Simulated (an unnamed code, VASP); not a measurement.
**MgO: VASP beside the unnamed code**

```
CELL_PARAMETERS angstrom
0.00000 2.13515 2.13515
2.00704 0.00000 2.13515
2.00704 2.13515 0.00000
ATOMIC_POSITIONS crystal
Mg 0.00000 0.00000 0.00000
O 0.50000 0.50000 0.50000
```

Change from the starting cell: strain -0.0600 x Voigt [1, 0, 0, 0, 0, 0], atoms carried along.

Alike in both runs: task single point; functional r2SCAN; k mesh 10 × 10 × 10; occupations gaussian, width 0.05 eV; no spin polarisation.

|  | VASP | unnamed code |
| --- | --- | --- |
| version | VASP 6.6.1 | unnamed code |
| potentials or method | VASP PAW PBE potentials, release 64 (Mg_sv, O) | scalar-relativistic, plane waves, PAW |
| plane-wave cutoff (eV) | 920 | 500 |
| valence electrons in the cell | 16 | 16 |

|  | VASP | unnamed code | unnamed code less VASP |
| --- | --- | --- | --- |
| gap on the k mesh at the Fermi level (eV) | 5.78 | 5.76 | -0.016 |
| least direct gap on the mesh (eV) | 5.78 | 5.76 | -0.016 |
| pressure (GPa) | 4.5 | 4.0 | -0.48 |
| traceless stress, the component that is largest in VASP (GPa) | 11.19 | 10.95 | -0.245 |

VASP's potentials were made for PBE, not for r2SCAN. The functional is the same, so the differences come from potentials, cutoffs and numerics.

Time and hardware:

- unnamed code: 1.6 s of wall time on 1 thread (processor not recorded), started by `dft run input.yaml --threads 1 --pin off --max-ram 1228MiB --backend cpu --events-out ev --progress --plain --runs-dir out`.

Each time is that of a single run on a shared host, so it is rough. A time includes anything else that the run computed. The unnamed code was a development build. These times show the scale of the cost.
